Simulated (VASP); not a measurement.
Crystal: Al7N.

```
CELL_PARAMETERS angstrom
0.00000 3.84500 3.84500
3.84500 0.00000 3.84500
3.84500 3.84500 0.00000
ATOMIC_POSITIONS crystal
Al 0.00000 0.50000 0.50000
Al 0.50000 0.00000 0.50000
Al 0.50000 0.50000 0.50000
Al 0.00000 0.00000 0.50000
Al 0.50000 0.00000 0.00000
Al 0.50000 0.50000 0.00000
Al 0.00000 0.50000 0.00000
N 0.00000 0.00000 0.00000
```

- Program: VASP 6.6.1
- Task: relaxation of cell and atoms
- Functional: PBE
- Potentials or basis: VASP PAW PBE potentials, release 64 (Al, N)
- Cutoff: 600 eV
- k mesh: 4 × 4 × 4
- Occupations: gaussian, width 0.2 eV
- Spin: no spin polarisation

At the start: pressure 7.9 GPa; volume 14.21 Å³/atom.

Problem. How do energy, volume and symmetry change on relaxing?

Solution. Over 3 steps the energy falls by 26.2 meV/atom and the volume is 15.34 Å³/atom (+8.0 %); space group Fm-3m (No. 225, to 0.1 Å) before and after.

Step by step:
| step | energy change (eV) | largest force (eV/Å) | pressure (GPa) | volume (Å³) |
| --- | --- | --- | --- | --- |
| 1 | 0.0000 | 0.0000 | 7.90 | 113.69 |
| 2 | -0.1925 | 0.0000 | -1.87 | 125.61 |
| 3 | -0.2094 | 0.0000 | 0.02 | 122.76 |

Final structure:
```
Al N
1.0
     0.00000    3.94463    3.94463
     3.94463    0.00000    3.94463
     3.94463    3.94463    0.00000
Al N
7 1
Cartesian
  3.9446 1.9723 1.9723
  1.9723 3.9446 1.9723
  3.9446 3.9446 3.9446
  1.9723 1.9723 0.0000
  0.0000 1.9723 1.9723
  1.9723 1.9723 3.9446
  1.9723 0.0000 1.9723
  0.0000 0.0000 0.0000
```

The PBE cell relaxation behind this (8 atoms in its input) took 1.9 min (wall time) on one MPI rank of Intel Xeon (Emerald Rapids). Command: `mpirun -np 1 vasp_std > vasp.out`. The host was shared with other jobs.
